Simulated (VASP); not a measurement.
# Hf7SnO15 (a cell with a defect): single point with PBE0

Hf7SnO15 (a cell with a defect):

```
CELL_PARAMETERS angstrom
0.00000 5.06970 5.10173
5.29432 0.00000 5.10173
5.29432 5.06970 0.00000
ATOMIC_POSITIONS crystal
Hf 0.26088 0.02464 0.00514
Hf 0.28358 0.47984 0.99698
Hf 0.80444 0.00054 0.46447
Hf 0.20870 0.04327 0.49612
Hf 0.72334 0.52515 0.00218
Hf 0.24717 0.49091 0.48328
Hf 0.76979 0.99606 0.95851
Sn 0.72338 0.54978 0.50447
O 0.98444 0.26378 0.12375
O 0.74584 0.67002 0.15917
O 0.32919 0.38262 0.75891
O 0.88122 0.92606 0.19844
O 0.11842 0.40463 0.33775
O 0.61268 0.91953 0.81258
O 0.36194 0.66789 0.09428
O 0.86188 0.17320 0.58577
O 0.15913 0.84366 0.40319
O 0.63713 0.35016 0.91109
O 0.41129 0.08613 0.15878
O 0.89266 0.60977 0.65092
O 0.18829 0.14613 0.71921
O 0.11252 0.79105 0.81460
O 0.55652 0.28436 0.35754
```

| Property | Result |
| --- | --- |
| Program | VASP 6.6.1 |
| Task | single point |
| Functional | PBE0 |
| Potentials or basis | VASP PAW PBE potentials, release 64 (Hf_pv, Sn_d, O) |
| Cutoff | 520 eV |
| k mesh | 1 × 1 × 1 |
| Occupations | fermi-dirac, width 0.01 eV |
| Spin | no spin polarisation |
| Dipole correction | no |
| Grid for exact exchange (PRECFOCK) | Fast |
| Further INCAR settings | ALGO = Normal; EDIFF = 1e-06; NBANDS = 104 |
| Share of exact exchange | 0.25 |

```json
{"Pressure": "-9.5 GPa", "Largest force": "0.430 eV/Å"}
```

Forces on the atoms (eV/Å):
```
Hf   0.045 -0.092  0.102
Hf  -0.113  0.022  0.028
Hf  -0.027 -0.044  0.201
Hf   0.256 -0.245 -0.243
Hf   0.055  0.050 -0.106
Hf  -0.028  0.058 -0.217
Hf   0.055  0.119 -0.159
Sn  -0.260  0.159  0.121
O   -0.212 -0.093 -0.043
O   -0.148 -0.131  0.057
O    0.161 -0.085 -0.049
O    0.163 -0.117 -0.014
O   -0.115  0.160  0.118
O    0.054  0.073  0.059
O   -0.095  0.103  0.065
O   -0.169  0.176 -0.011
O    0.144 -0.135  0.001
O    0.164 -0.027 -0.041
O    0.020 -0.159 -0.055
O   -0.020  0.037  0.061
O   -0.145  0.068  0.053
O    0.066  0.016  0.043
O    0.148  0.088  0.029
```

Stress tensor (GPa, compression positive):
```
-13.08   1.84   0.43
  1.84 -11.36   5.90
  0.43   5.90  -4.02
```

Levels at points of the mesh, in eV from the Fermi level:
| k point | band 83 | band 84 | band 85 | band 86 | band 87 | band 88 | band 89 | band 90 | band 91 | band 92 |
| --- | --- | --- | --- | --- | --- | --- | --- | --- | --- | --- |
| (0.00, 0.00, 0.00) | -1.80 | -1.57 | -1.39 | -1.27 | -0.27 | 4.81 | 5.31 | 5.96 | 6.31 | 6.48 |

Run time: 5.3 min on 1 thread of Intel Xeon 8259CL (shared host), peak memory 0.42 GiB.

Caveat: the k points lie up to 1.06 Å⁻¹ apart, too coarse for converged energies, forces and pressures; the PAW data sets were made with another functional, which shifts forces and pressure a little; spin-orbit coupling is left out, which moves the levels of the heavy elements.
